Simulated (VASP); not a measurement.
## Cr: single point with PBE

The system is Cr.

```
Cr
1.0
     0.00000    1.99233    4.36679
     1.38521    0.00000    4.36679
     1.38521    1.99233    0.00000
Cr
2
Direct
  0.13134 0.13134 0.86866
  0.86866 0.86866 0.13134
```

```
Program             : VASP 6.6.1
Task                : single point
Functional          : PBE
Potentials or basis : VASP PAW PBE potentials, release 64 (Cr_pv)
Cutoff              : 520 eV
k mesh              : 24 × 24 × 24
Occupations         : gaussian, width 0.1 eV
Spin                : no spin polarisation
```

```
Pressure               : -0.3 GPa
Largest force          : 0.015 eV/Å
Band gap on the k mesh : zero (band 12 reaches 11.19 eV, above the bottom of band 13 at 9.89 eV)
```

Forces on the atoms (eV/Å):
```
Cr   0.000  0.000  0.015
Cr   0.000  0.000 -0.015
```

Stress tensor (GPa, compression positive):
```
-0.36  0.00  0.00
 0.00 -0.44  0.00
 0.00  0.00 -0.22
```

Levels at points of the mesh, in eV from the Fermi level:
```csv
k point,band 10,band 11,band 12,band 13,band 14,band 15
"(0.00, 0.00, 0.00)",-1.75,-1.47,0.03,0.80,0.84,1.11
"(0.50, 0.00, 0.00)",-2.40,-0.40,0.12,0.71,1.73,2.03
"(0.50, 0.50, 0.00)",-2.10,-1.08,-0.49,-0.16,0.94,1.01
"(0.50, 0.00, 0.50)",-0.82,-0.44,0.20,1.09,1.52,2.91
"(0.00, 0.50, 0.50)",-2.50,-1.71,-0.28,1.75,2.07,2.82
```

Wall time 10 min on 1 thread of Intel(R) Xeon(R) 6975P-C (Granite Rapids) (shared host), peak memory 0.78 GiB.

Caveat: the run has no spin polarisation. Spin polarisation is off, so any magnetic state and its effect on volume and gap are missing.
